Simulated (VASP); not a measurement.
# Bi2Se3 (R-3m) in VASP: single point with PBEsol

Aim: the single point of Bi2Se3 with PBEsol.

Everything below comes from runs of VASP 6.6.1. Logs are shortened: lines on timing, memory, paths and dates and some standing lists are left out, and cuts for length are marked.

### Step 1. The cell of the first run

The structure is trigonal, space group R-3m (No. 166). The conventional cell has a = 4.130 Å, b = 4.130 Å, c = 28.525 Å, α = 90.00°, β = 90.00°, γ = 120.00°. Within 3.8 Å of Bi (site symmetry 3m) lie 6 Se at 2.86 to 3.06 Å. Se (site symmetry -3m) has 6 Bi at 3.06 Å and 12 Se at 4.13 to 4.22 Å within 4.3 Å. Within 3.8 Å of Se (site symmetry 3m) lie 3 Bi at 2.86 Å and 3 Se at 3.49 Å.

### Step 2. Single point, PBEsol

INCAR

```
PREC     = Accurate       # precision mode
ENCUT    = 520            # plane-wave cutoff, eV
EDIFF    = 1E-6           # SCF threshold, eV
ISMEAR   = 0              # smearing method
SIGMA    = 0.02           # smearing width, eV
LREAL    = False          # projectors in reciprocal space
LASPH    = True           # aspherical terms in the spheres
NELM     = 60             # most SCF steps
ALGO     = Normal         # electronic algorithm
ISIF     = 2              # what is computed and relaxed
LWAVE    = False          # write WAVECAR
LCHARG   = False          # write CHGCAR
GGA      = PS             # functional
NBANDS   = 32             # bands
```

KPOINTS

```
Automatic mesh
0
Gamma
  6 6 6
```

POSCAR

```
Bi2Se3
1.0
    2.0650260369      1.1922433383      9.5082435570
   -2.0650260369      1.1922433383      9.5082435570
    0.0000000000     -2.3844866765      9.5082435570
Bi Se
2 3
Direct
    0.4003602814      0.4003602814      0.4003602814
    0.5996397186      0.5996397186      0.5996397186
    0.0000000000      0.0000000000      0.0000000000
    0.2112538663      0.2112538663      0.2112538663
    0.7887461337      0.7887461337      0.7887461337
```

Potentials or basis: VASP PAW PBE potentials, release 64 (Bi_d, Se).

Command:

```
$ cat potpaw_PBE.64/Bi_d/POTCAR potpaw_PBE.64/Se/POTCAR > POTCAR
$ mpirun -np 1 vasp_std > vasp.out
```

OUTCAR:

```text
PREC = Accurate
   ENCUT = 520
   EDIFF = 1E-6
   ISMEAR = 0
   LREAL = False
   LASPH = True
   NELM = 60
   ISIF = 2
   GGA = PS

 ion  position               nearest neighbor table
   1  0.400  0.400  0.400-   5 2.86   5 2.86   5 2.86   3 3.06   3 3.06   3 3.06
   2  0.600  0.600  0.600-   4 2.86   4 2.86   4 2.86   3 3.06   3 3.06   3 3.06
   3  0.000  0.000  0.000-   2 3.06   1 3.06   2 3.06   2 3.06   1 3.06   1 3.06
   4  0.211  0.211  0.211-   2 2.86   2 2.86   2 2.86
   5  0.789  0.789  0.789-   1 2.86   1 2.86   1 2.86

  LATTYP: Found a trigonal (rhomboedric) cell.
 ALAT       =     9.8026767900
 COS(alpha) =     0.9112452322

  Lattice vectors:

 A1 = (   2.0650260369,   1.1922433383,   9.5082435570)
 A2 = (  -2.0650260369,   1.1922433383,   9.5082435570)
 A3 = (   0.0000000000,  -2.3844866765,   9.5082435570)

Analysis of symmetry for initial positions (statically):
=====================================================================
 Subroutine PRICEL returns:
 Original cell was already a primitive cell.

 Routine SETGRP: Setting up the symmetry group for a
 trigonal (rhombohedral) supercell.

 Subroutine GETGRP returns: Found 12 space group operations
 (whereof 12 operations were pure point group operations)
 out of a pool of 12 trial point group operations.

The static configuration has the point symmetry D_3d.

Analysis of symmetry for dynamics (positions and initial velocities):
=====================================================================
 Subroutine PRICEL returns:
 Original cell was already a primitive cell.

 Routine SETGRP: Setting up the symmetry group for a
 trigonal (rhombohedral) supercell.

 Subroutine GETGRP returns: Found 12 space group operations
 (whereof 12 operations were pure point group operations)
 out of a pool of 12 trial point group operations.

The dynamic configuration has the point symmetry D_3d.

 Subroutine INISYM returns: Found 12 space group operations
 (whereof 12 operations are pure point group operations),
 and found     1 'primitive' translations

----------------------------------------------------------------------------------------

                                     Primitive cell

  volume of cell :     140.4565

  direct lattice vectors                    reciprocal lattice vectors
     2.065026037  1.192243338  9.508243557     0.242127698  0.139792491  0.035057299
    -2.065026037  1.192243338  9.508243557    -0.242127698  0.139792491  0.035057299
     0.000000000 -2.384486676  9.508243557     0.000000000 -0.279584983  0.035057299

  length of vectors
     9.802676790  9.802676790  9.802676790     0.281774337  0.281774337  0.281774337

  position of ions in fractional coordinates (direct lattice)
     0.400360281  0.400360281  0.400360281
     0.599639719  0.599639719  0.599639719
     0.000000000  0.000000000  0.000000000
     0.211253866  0.211253866  0.211253866
     0.788746134  0.788746134  0.788746134

  ion indices of the primitive-cell ions
   primitive index   ion index
                 1           1
                 2           2
                 3           3
                 4           4
                 5           5

----------------------------------------------------------------------------------------

 KPOINTS: Automatic mesh

Automatic generation of k-mesh.
 Grid dimensions read from file:
 generate k-points for:    6    6    6

 Generating k-lattice:

  Cartesian coordinates                     Fractional coordinates (reciprocal lattice)
     0.040354616  0.023298749  0.005842883     0.166666667  0.000000000 -0.000000000
    -0.040354616  0.023298749  0.005842883     0.000000000  0.166666667 -0.000000000
     0.000000000 -0.046597497  0.005842883     0.000000000  0.000000000  0.166666667

  Length of vectors
     0.046962389  0.046962389  0.046962389

  Shift w.r.t. Gamma in fractional coordinates (k-lattice)
     0.000000000  0.000000000  0.000000000

 Subroutine IBZKPT returns following result:
 ===========================================

 Found     32 irreducible k-points:

 Following reciprocal coordinates:
            Coordinates               Weight
  0.000000  0.000000  0.000000      1.000000
  0.166667  0.000000 -0.000000      6.000000
  0.333333  0.000000  0.000000      6.000000
  0.500000 -0.000000 -0.000000      3.000000
  0.166667  0.166667 -0.000000      6.000000
  0.333333  0.166667 -0.000000     12.000000
[... 16 lines left out ...]
  0.500000  0.500000  0.166667      6.000000
 -0.333333  0.500000  0.166667     12.000000
 [... further k-points ...]
   k-points           NKPTS =     32   k-points in BZ     NKDIM =     32   number of bands    NBANDS=     32
   number of dos      NEDOS =    301   number of ions     NIONS =      5
   total plane-waves  NPLWV = 512000
   dimension x,y,z NGX =    80 NGY =   80 NGZ =   80
   dimension x,y,z NGXF=   160 NGYF=  160 NGZF=  160
   ions per type =               2   3
   NGX,Y,Z   is equivalent  to a cutoff of  13.57, 13.57, 13.57 a.u.
   NGXF,Y,Z  is equivalent  to a cutoff of  27.13, 27.13, 27.13 a.u.
 SYSTEM =  unknown system
   PREC   = accura    normal or accurate (medium, high low for compatibility)
   ISTART =      0    job   : 0-new  1-cont  2-samecut
   ICHARG =      2    charge: 1-file 2-atom 10-const
   ISPIN  =      1    spin polarized calculation?
   LNONCOLLINEAR =      F non collinear calculations
   LSORBIT =      F    spin-orbit coupling
   LASPH  =      T    aspherical Exc in radial PAW
   ENCUT  =  520.0 eV  38.22 Ry    6.18 a.u.  18.23 18.23 18.23*2*pi/ulx,y,z
   NELM   =     60;   NELMIN=  2; NELMDL= -5     # of ELM steps
   EDIFF  = 0.1E-05   stopping-criterion for ELM
   LREAL  =      F    real-space projection
   EDIFFG = 0.1E-04   stopping-criterion for IOM
   NSW    =      0    number of steps for IOM
   IBRION =     -1    ionic relax: 0-MD 1-quasi-New 2-CG
   NFREE  =      0    steps in history (QN), initial steepest desc. (CG)
   ISIF   =      2    stress and relaxation
   ISYM   =      2    0-nonsym 1-usesym 2-fastsym
   POTIM  = 0.5000    time-step for ionic-motion
   TEBEG  =    0.0;   TEEND  =   0.0 temperature during run
   PSTRESS=    0.0 pullay stress
   NELECT =      48.0000    total number of electrons
   NUPDOWN=      -1.0000    fix difference up-down
   EMIN   =  10.00;   EMAX   =-10.00  energy-range for DOS
   EFERMI =   0.00;   METHOD = LEGACY
   ISMEAR =     0;   SIGMA  =   0.02  broadening in eV -4-tet -1-fermi 0-gaus
   EFERMI_NEDOS =   21; number of points for ismear=-14 and -15
   IALGO  =     38    algorithm
   IMIX   =      4    mixing-type and parameters
     AMIX     =   0.40;   BMIX     =  1.00
     AMIX_MAG =   1.60;   BMIX_MAG =  1.00
  volume/ion in A,a.u.               =      28.09       189.57
  Fermi-wavevector in a.u.,A,eV,Ry     =   1.144567  2.162918 17.824092  1.310034
  Thomas-Fermi vector in A             =   2.281259
   LORBIT       =      0    0 simple, 1 ext, 2 COOP (PROOUT), +10 PAW based schemes
   GGA     = PS    functional components
   LHFCALC =     F    Hartree Fock is set to
   AEXX    =    0.0000 exact exchange contribution
   IVDW    =     0    specifies the selected vdW correction
   LEPSILON=     F    determine dielectric tensor
   LRPA    =     F    only Hartree local field effects (RPA)
 non-spin polarized calculation
 Gauss-broadening in eV      SIGMA  =   0.02
  energy-cutoff  :      520.00
  volume of cell :      140.46
 maximum number of plane-waves:      3833
 NGX is ok and might be reduce to    80

 number of electron      48.0000003 magnetization

 Free energy of the ion-electron system (eV)
  ---------------------------------------------------
  ext. energy  EPLUGINS =         0.00000000
  ---------------------------------------------------
  free energy    TOTEN  =       -22.05442909 eV

  energy without entropy =      -22.05442902  energy(sigma->0) =      -22.05442905

 E-fermi :   5.0234     XC(G=0):  -9.7323

 val. band max:        4.9695348457   @ k =   0.0000   0.0000   0.0000
 cond. band min:       5.0772953795   @ k =   0.0000   0.0000   0.0000
 fundamental gap:      0.1077605338
 Fermi energy:         5.0234151212

 k-point     1 :       0.0000    0.0000    0.0000
  band No.  band energies     occupation
      1     -18.0950      2.00000
      2     -18.0950      2.00000
      3     -18.0929      2.00000
      4     -18.0929      2.00000
      5     -18.0836      2.00000
      6     -18.0808      2.00000
[... 24 lines left out ...]
     31      10.6804      0.00000
     32      11.8321      0.00000

 k-point     2 :       0.1667    0.0000   -0.0000
  band No.  band energies     occupation
      1     -18.0992      2.00000
      2     -18.0963      2.00000
      3     -18.0887      2.00000
      4     -18.0866      2.00000
      5     -18.0801      2.00000
      6     -18.0774      2.00000
[... 24 lines left out ...]
     31       9.9102      0.00000
     32      10.8388      0.00000

 k-point     3 :       0.3333    0.0000    0.0000
  band No.  band energies     occupation
      1     -18.1101      2.00000
      2     -18.1051      2.00000
      3     -18.0847      2.00000
      4     -18.0816      2.00000
      5     -18.0796      2.00000
      6     -18.0780      2.00000
[... 24 lines left out ...]
     31       9.4131      0.00000
     32      11.2920      0.00000

 k-point     4 :       0.5000   -0.0000   -0.0000
  band No.  band energies     occupation
      1     -18.1161      2.00000
      2     -18.1100      2.00000
      3     -18.0876      2.00000
      4     -18.0822      2.00000
      5     -18.0816      2.00000
      6     -18.0765      2.00000
[... 24 lines left out ...]
     31       9.1821      0.00000
     32      10.9385      0.00000

 k-point     5 :       0.1667    0.1667   -0.0000
  band No.  band energies     occupation
      1     -18.0992      2.00000
      2     -18.0963      2.00000
      3     -18.0887      2.00000
      4     -18.0866      2.00000
      5     -18.0801      2.00000
      6     -18.0774      2.00000
[... 584 lines left out ...]
     31       9.8491      0.00000
     32      10.8262      0.00000

 k-point    22 :      -0.1667    0.3333    0.1667
  band No.  band energies     occupation
      1     -18.1087      2.00000
      2     -18.1041      2.00000
      3     -18.0864      2.00000
      4     -18.0828      2.00000
      5     -18.0806      2.00000
      6     -18.0786      2.00000
[... 24 lines left out ...]
     31       9.3847      0.00000
     32      11.7511      0.00000

 k-point    23 :       0.5000    0.5000    0.1667
  band No.  band energies     occupation
      1     -18.1100      2.00000
      2     -18.1052      2.00000
      3     -18.0847      2.00000
      4     -18.0816      2.00000
      5     -18.0797      2.00000
      6     -18.0780      2.00000
[... 24 lines left out ...]
     31       9.3064      0.00000
     32      11.0683      0.00000

 k-point    24 :      -0.3333    0.5000    0.1667
  band No.  band energies     occupation
      1     -18.1087      2.00000
      2     -18.1041      2.00000
      3     -18.0864      2.00000
      4     -18.0828      2.00000
      5     -18.0806      2.00000
      6     -18.0786      2.00000
[... 24 lines left out ...]
     31       9.8849      0.00000
     32      11.3349      0.00000

 [... further k-points ...]
[... 5 lines left out ...]
  --------------------------------------------------------------------------------------
  -------------------------------------------------------------------------------------
  Total        0.0371569      0.0371569      0.0388023      0.0000000      0.0000000      0.0000000
  in kB        0.4238465      0.4238465      0.4426155      0.0000000      0.0000000      0.0000000
  external PRESSURE =       0.4301028 kB  Pullay stress =       0.0000000 kB

 VOLUME and BASIS-vectors are now :
 -----------------------------------------------------------------------------
  energy-cutoff  :      520.00
  volume of cell :      140.46
      direct lattice vectors                 reciprocal lattice vectors
     2.065026037  1.192243338  9.508243557     0.242127698  0.139792491  0.035057299
    -2.065026037  1.192243338  9.508243557    -0.242127698  0.139792491  0.035057299
     0.000000000 -2.384486676  9.508243557     0.000000000 -0.279584983  0.035057299

 POSITION                                       TOTAL-FORCE (eV/Angst)
 -----------------------------------------------------------------------------------
      0.00000      0.00000     11.42017         0.000000     -0.000000     -0.012171
      0.00000      0.00000     17.10456         0.000000      0.000000      0.012171
      0.00000      0.00000      0.00000         0.000000     -0.000000      0.000000
      0.00000      0.00000      6.02596         0.000000     -0.000000     -0.017761
      0.00000      0.00000     22.49877         0.000000      0.000000      0.017761
 -----------------------------------------------------------------------------------
    total drift:                                0.000000      0.000000     -0.000000

  FREE ENERGIE OF THE ION-ELECTRON SYSTEM (eV)
  ---------------------------------------------------
  free  energy   TOTEN  =       -22.0544290891 eV

  energy  without entropy=      -22.0544290154  energy(sigma->0) =      -22.05442905
```

Wall time 24 min (1 thread of Intel Xeon 8259CL, shared host); peak memory 0.94 GiB.

Results:

| Property | Result |
| --- | --- |
| Free energy | -22.0544 eV |
| Pressure | 0.0 GPa |
| Largest force | 0.018 eV/Å |
| Band gap on the k mesh | 0.11 eV |

Forces on the atoms (eV/Å):
```
Bi   0.000  0.000 -0.012
Bi   0.000  0.000  0.012
Se   0.000  0.000  0.000
Se   0.000  0.000 -0.018
Se   0.000  0.000  0.018
```

Caveat: the PAW data sets were made with another functional, which shifts forces and pressure a little; spin-orbit coupling is left out, which moves the levels of the heavy elements.
